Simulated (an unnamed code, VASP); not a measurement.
**One calculation of TaN, two programs**

The input INCAR:

```
PREC = Accurate ; ENCUT = 520
EDIFF = 1E-8 ; ISMEAR = -1
SIGMA = 0.02 ; LREAL = F
LASPH = T ; NELM = 60
ALGO = Normal ; ISIF = 2
LWAVE = F ; LCHARG = F
LEFG = T ; NBANDS = 15
```

Contents of KPOINTS:

```
regular mesh
0
Gamma
  12 12 10
```

POSCAR

```
TaN
1.0
    2.9379988584      0.0293799886      0.0293799886
   -1.4435556127      2.5296916534      0.0107538222
    0.0288300000      0.0288300000      2.8830000000
Ta N
1 1
Direct
    0.3333333333      0.6666666667      0.5000000000
    0.0000000000      0.0000000000      0.0000000000
```

Input for the unnamed code:

```yaml
crystal:
  lattice:
    - [2.9379988584, 0.0293799886, 0.0293799886]
    - [-1.4435556127, 2.5296916534, 0.0107538222]
    - [0.02883, 0.02883, 2.883]
  atoms:
    - { symbol: Ta, position: [0.3333333333, 0.6666666667, 0.5] }
    - { symbol: "N", position: [0.0, 0.0, 0.0] }
kpoints:
  mp_grid: { grid: [12, 12, 10] }
scf:
  occupations: { method: fermi_dirac, width: 0.02 }
hamiltonian:
  xc: lda
  pseudopotentials: { kind: all_electron, datasets: crystal }
output:
  forces: true
  stress: true
  eigenvalues: true
  efg: { contact_densities: true }
```

Change from the starting cell: equal xy, yz and zx shear strains of +2 %, crystal datasets.

Alike in both runs: task electric field gradients; functional LDA; k mesh 12 × 12 × 10; occupations fermi-dirac, width 0.02 eV; no spin polarisation.

|  | VASP | unnamed code |
| --- | --- | --- |
| version | VASP 6.6.1 | unnamed code |
| potentials or method | VASP PAW LDA potentials, release 64 (Ta_pv, N), cutoff 520 eV | all-electron PAW with datasets made for the crystal, scalar-relativistic |

```csv
,VASP,unnamed code,unnamed code less VASP
pressure (GPa),-9.4,-11.1,-1.71
"traceless stress, the component that is largest in VASP (GPa)",-4.66,-4.58,+0.087
rms of the force components (eV/Å),0.012,0.012,-0.0009
size of Vzz on the site where it differs most (V/Å²),81.9,101.4,+19.51
```

LDA's correlation is that of Perdew and Zunger in VASP and of Perdew and Wang (1992) in the unnamed code. Atom by atom the forces differ by 0.003 eV/Å (rms over components). The unnamed code ran all-electron here, and VASP with PAW potentials.

Spin-orbit coupling is off throughout.

Time and hardware:

|  | unnamed code | VASP |
| --- | --- | --- |
| wall time | 202 s | not given |
| run on | 1 thread | 1 core |
| processor | Arm Neoverse V2 | Intel Xeon 8259CL |
| launch command | `dft run input.yaml --threads 1 --pin off --max-ram 3072MiB --backend cpu --events-out ev --progress --plain --runs-dir out` | `mpirun -np 1 vasp_std > vasp.out` |

Each run was timed once on a shared host, so it is rough. A time includes anything else that the run computed. The unnamed code was a development build. These times show the scale of the cost.
